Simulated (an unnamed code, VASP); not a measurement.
# Two plane-wave programs on Sc4InSb

INCAR

```
SYSTEM = Sc4InSb
PREC = Accurate ; ENCUT = 520
EDIFF = 1E-7 ; ISMEAR = 0
SIGMA = 0.1 ; LREAL = .FALSE.
LASPH = .TRUE. ; NELM = 100
ALGO = Normal ; ISIF = 2
LWAVE = .FALSE. ; LCHARG = .TRUE.
GGA = PE ; LELF = .TRUE.
LVHAR = .TRUE. ; NBANDS = 40
```

The input KPOINTS:

```
Automatic mesh
0
G
  4 4 4
  0 0 0
```

The input POSCAR:

```
Sc4InSb
1.0
    0.0000000000      3.8873883800      3.8873883800
    3.8873883800      0.0000000000      3.8873883800
    3.8873883800      3.8873883800      0.0000000000
Sc In Sb
4 1 1
Direct
    0.8727561500      0.3757479500      0.3757479500
    0.3757479500      0.3757479500      0.3757479500
    0.3757479500      0.8727561500      0.3757479500
    0.3757479500      0.3757479500      0.8727561500
    0.0000000000      0.0000000000      0.0000000000
    0.7500000000      0.7500000000      0.7500000000
```

Input for the unnamed code:

```yaml
crystal:
  lattice:
    - [0.0, 3.88738838, 3.88738838]
    - [3.88738838, 0.0, 3.88738838]
    - [3.88738838, 3.88738838, 0.0]
  atoms:
    - { symbol: Sc, position: [0.87275615, 0.37574795, 0.37574795] }
    - { symbol: Sc, position: [0.37574795, 0.37574795, 0.37574795] }
    - { symbol: Sc, position: [0.37574795, 0.87275615, 0.37574795] }
    - { symbol: Sc, position: [0.37574795, 0.37574795, 0.87275615] }
    - { symbol: In, position: [0.0, 0.0, 0.0] }
    - { symbol: Sb, position: [0.75, 0.75, 0.75] }
basis:
  ecutwfc: 420
kpoints:
  mp_grid: { grid: [4, 4, 4] }
hamiltonian:
  xc: pbe
scf:
  occupations: { method: gaussian, width: 0.1 }
  lower_state_search: "off"
output:
  forces: true
  stress: true
  eigenvalues: true
```

Change from the starting cell: species swapped into the ErCu4Ag type (F-43m, No. 216).

Alike in both runs: task single point; functional PBE; k mesh 4 × 4 × 4; occupations gaussian, width 0.1 eV; no spin polarisation.

```csv
,VASP,unnamed code
version,VASP 6.6.1,unnamed code
potentials or method,"VASP PAW PBE potentials, release 64 (Sc_sv, In_d, Sb)","scalar-relativistic, plane waves, PAW"
plane-wave cutoff (eV),520,420
valence electrons in the cell,62,72
```

VASP gave:

```
gap on the k mesh at the Fermi level (eV) : none
pressure (GPa)                            : 15.4
rms of the force components (eV/Å)        : 0.148
```

Problem. Which values does the unnamed code return?

Solution. gap on the k mesh at the Fermi level (eV): none; pressure (GPa): 15.2; rms of the force components (eV/Å): 0.144.

Atom by atom the forces differ by 0.004 eV/Å (rms over components). A gap of «none» marks a metal or a gap that the smearing closes. VASP's potentials hold 62 valence electrons a cell and the unnamed code's 72, so a difference there can come from the potentials and not from the codes.

Neither program's run includes spin-orbit coupling.

Cost of the runs:

|  | unnamed code | VASP |
| --- | --- | --- |
| wall time | 4.2 s | not given |
| run on | 1 thread | 1 core |
| processor | Arm Neoverse V1 | Intel Xeon Platinum 8488C (Sapphire Rapids) |
| launch command | `dft run input.yaml --threads 1 --pin off --max-ram 2560MiB --backend cpu --events-out ev --progress --plain --runs-dir out` | `mpirun -np 1 vasp_std > vasp.out` |

Each run was timed once on a shared host, so it is rough. A run may also have computed things that aren't shown. The unnamed code was a development build.
